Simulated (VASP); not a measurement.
# AlGaN2 (P-4m2) in VASP: notebook, part 2 of 2

VASP 6.6.1. Earlier steps stand in the parts before.

## Step 5: Relaxation of the atoms, LDA (10.64 Å³/atom)

INCAR reads:

```
PREC = Accurate ; ENCUT = 520
EDIFF = 1E-6 ; ISMEAR = 0
SIGMA = 0.05 ; LREAL = False
LASPH = True ; NELM = 60
ALGO = Normal ; ISIF = 2
LWAVE = False ; LCHARG = False
IBRION = 2 ; NSW = 50
EDIFFG = -0.01
```

KPOINTS reads:

```
Automatic mesh
0
Gamma
  8 8 6
```

POSCAR reads:

```
AlGaN2
1.0
    3.1152128962      0.0000000000      0.0000000000
    0.0000000000      3.1152128962      0.0000000000
    0.0000000000      0.0000000000      4.3839389486
Al Ga N
1 1 2
Direct
    0.5000000000      0.5000000000      0.5000000000
    0.0000000000      0.0000000000      0.0000000000
    0.5000000000      0.0000000000      0.7400738390
    0.0000000000      0.5000000000      0.2599261610
```

The run is started by

```console
cat potpaw_LDA.64/Al/POTCAR potpaw_LDA.64/Ga_d/POTCAR potpaw_LDA.64/N/POTCAR > POTCAR
mpirun -np 1 vasp_std > vasp.out
```

It took 32 s on 1 thread of Intel Xeon Platinum 8259CL at 2.50GHz (Skylake/Cascade Lake), shared host; peak memory 0.17 GiB.

It converged, with:

```
Free energy                  : -30.3153 eV
Energy gained by relaxing    : 0.0 meV/atom
Ionic steps                  : 2
Pressure after relaxing      : 0.9 GPa
Largest force after relaxing : 0.007 eV/Å
Band gap on the k mesh       : 3.07 eV
```

Forces in eV/Å, atoms in the order of the input:
```
Al   0.000  0.000  0.000
Ga   0.000  0.000  0.000
N    0.000  0.000  0.007
N    0.000  0.000 -0.007
```

Final structure:
```cif
data_structure
_symmetry_space_group_name_H-M 'P 1'
_symmetry_Int_Tables_number 1
_cell_length_a 3.1152
_cell_length_b 3.1152
_cell_length_c 4.3839
_cell_angle_alpha 90.000
_cell_angle_beta 90.000
_cell_angle_gamma 90.000
_cell_volume 42.54
loop_
_atom_site_label
_atom_site_type_symbol
_atom_site_fract_x
_atom_site_fract_y
_atom_site_fract_z
_atom_site_occupancy
Al1 Al 0.50000 0.50000 0.50000 1
Ga1 Ga 0.00000 0.00000 0.00000 1
N1 N 0.50000 0.00000 0.73971 1
N2 N 0.00000 0.50000 0.26029 1
```

Levels at points of the mesh, in eV from the valence-band top:
| k point | band 9 | band 10 | band 11 | band 12 | band 13 | band 14 | band 15 | band 16 | band 17 |
| --- | --- | --- | --- | --- | --- | --- | --- | --- | --- |
| (0.00, 0.00, 0.00) | -2.41 | -2.41 | -0.23 | 0.00 | 0.00 | 3.07 | 3.50 | 7.58 | 11.29 |
| (0.50, 0.00, 0.00) | -4.52 | -3.04 | -2.95 | -1.00 | -0.73 | 7.17 | 7.26 | 8.02 | 8.46 |
| (0.50, 0.50, 0.00) | -5.06 | -2.37 | -2.34 | -2.34 | -2.32 | 3.24 | 3.24 | 6.35 | 8.73 |
| (0.00, 0.00, 0.50) | -2.54 | -1.62 | -1.62 | -1.03 | -1.03 | 5.31 | 5.44 | 8.02 | 9.23 |
| (0.50, 0.00, 0.50) | -6.36 | -0.98 | -0.89 | -0.62 | -0.60 | 5.32 | 6.68 | 9.20 | 9.51 |
| (0.50, 0.50, 0.50) | -4.44 | -4.12 | -3.35 | -3.35 | -3.35 | 6.16 | 6.16 | 9.02 | 10.89 |

## Step 6: Relaxation of the atoms, LDA (11.49 Å³/atom)

This run uses another cell than the first one, of 11.49 Å³/atom.

INCAR reads:

```
SYSTEM = AlGaN2
PREC     = Accurate       ! precision mode
ENCUT    = 520            ! plane-wave cutoff, eV
EDIFF    = 1E-6           ! SCF threshold, eV
ISMEAR   = 0              ! smearing method
SIGMA    = 0.05           ! smearing width, eV
LREAL    = .False.        ! projectors in reciprocal space
LASPH    = .True.         ! aspherical terms in the spheres
NELM     = 80             ! most SCF steps
ALGO     = Normal         ! electronic algorithm
ISIF     = 2              ! what is computed and relaxed
LWAVE    = .False.        ! write WAVECAR
LCHARG   = .False.        ! write CHGCAR
IBRION   = 2              ! ionic algorithm
NSW      = 50             ! ionic steps
EDIFFG   = -0.01          ! ionic threshold
```

KPOINTS reads:

```
Automatic mesh
0
Gamma
  8 8 6
  0 0 0
```

POSCAR reads:

```
AlGaN2
1.0
    3.3960743725      0.0000000000      0.0000000000
    0.0000000000      3.3960743725      0.0000000000
    0.0000000000      0.0000000000      3.9839348464
Al Ga N
1 1 2
Direct
    0.5000000000      0.5000000000      0.5000000000
    0.0000000000      0.0000000000      0.0000000000
    0.5000000000      0.0000000000      0.7400738390
    0.0000000000      0.5000000000      0.2599261610
```

Potentials or basis: VASP PAW LDA potentials, release 64 (Al, Ga_d, N).

The run is started by

```console
cat potpaw_LDA.64/Al/POTCAR potpaw_LDA.64/Ga_d/POTCAR potpaw_LDA.64/N/POTCAR > POTCAR
mpirun -np 1 vasp_std > vasp.out
```

It took 64 s on 1 thread of Oxide Virtual Turin-like, shared host; peak memory 0.14 GiB.

It converged, with:

| Item | Value |
| --- | --- |
| Free energy | -29.8425 eV |
| Energy gained by relaxing | 1.0 meV/atom |
| Ionic steps | 3 |
| Pressure after relaxing | -15.3 GPa |
| Band gap on the k mesh | 2.18 eV |

Stress tensor (GPa, compression positive):
```
-21.01   0.00   0.00
  0.00 -21.01   0.00
  0.00   0.00  -3.86
```

The path:
| step | energy change (eV) | largest force (eV/Å) | pressure (GPa) |
| --- | --- | --- | --- |
| 1 | 0.0000 | 0.2641 | -15.24 |
| 2 | -0.0039 | 0.0453 | -15.28 |
| 3 | -0.0041 | 0.0001 | -15.29 |

Final structure:
```
CELL_PARAMETERS angstrom
3.39607 0.00000 0.00000
0.00000 3.39607 0.00000
0.00000 0.00000 3.98393
ATOMIC_POSITIONS crystal
Al 0.50000 0.50000 0.50000
Ga 0.00000 0.00000 0.00000
N 0.50000 0.00000 0.73621
N 0.00000 0.50000 0.26379
```

Levels at points of the mesh, in eV from the valence-band top:
| k point | band 11 | band 12 | band 13 | band 14 | band 15 | band 16 |
| --- | --- | --- | --- | --- | --- | --- |
| (0.00, 0.00, 0.00) | -0.34 | -0.34 | 0.00 | 2.18 | 3.01 | 5.01 |
| (0.50, 0.00, 0.00) | -2.10 | -1.75 | -1.57 | 5.75 | 6.25 | 6.76 |
| (0.50, 0.50, 0.00) | -1.76 | -1.76 | -1.69 | 3.52 | 3.52 | 6.75 |
| (0.00, 0.00, 0.50) | -2.13 | -1.67 | -1.67 | 5.23 | 5.47 | 6.26 |
| (0.50, 0.00, 0.50) | -1.30 | -0.60 | -0.16 | 3.96 | 5.17 | 8.38 |
| (0.50, 0.50, 0.50) | -3.34 | -3.31 | -3.31 | 7.03 | 7.03 | 7.84 |

## Step 7: The runs side by side

| cell | gap on the mesh (eV) | pressure (GPa) |
| --- | --- | --- |
| atoms relaxed from a = 3.211, b = 3.211, c = 4.126 Å, 4 atoms | 3.06 | 0.0 |
| atoms relaxed from a = 3.115, b = 3.115, c = 4.384 Å, 4 atoms | 3.07 | 0.9 |
| atoms relaxed from a = 2.932, b = 2.932, c = 4.949 Å, 4 atoms | 2.45 | -1.0 |
| atoms relaxed from a = 3.396, b = 3.396, c = 3.984 Å, 4 atoms | 2.18 | -15.3 |

Alike in all rows: task relaxation of the atoms; level LDA; potentials or basis VASP PAW LDA potentials, release 64 (Al, Ga_d, N); no spin polarisation; k mesh 8 × 8 × 6; cutoff (eV) 520; smearing gaussian 0.05 eV.

Absolute energies hang on the potentials; compare differences alone.
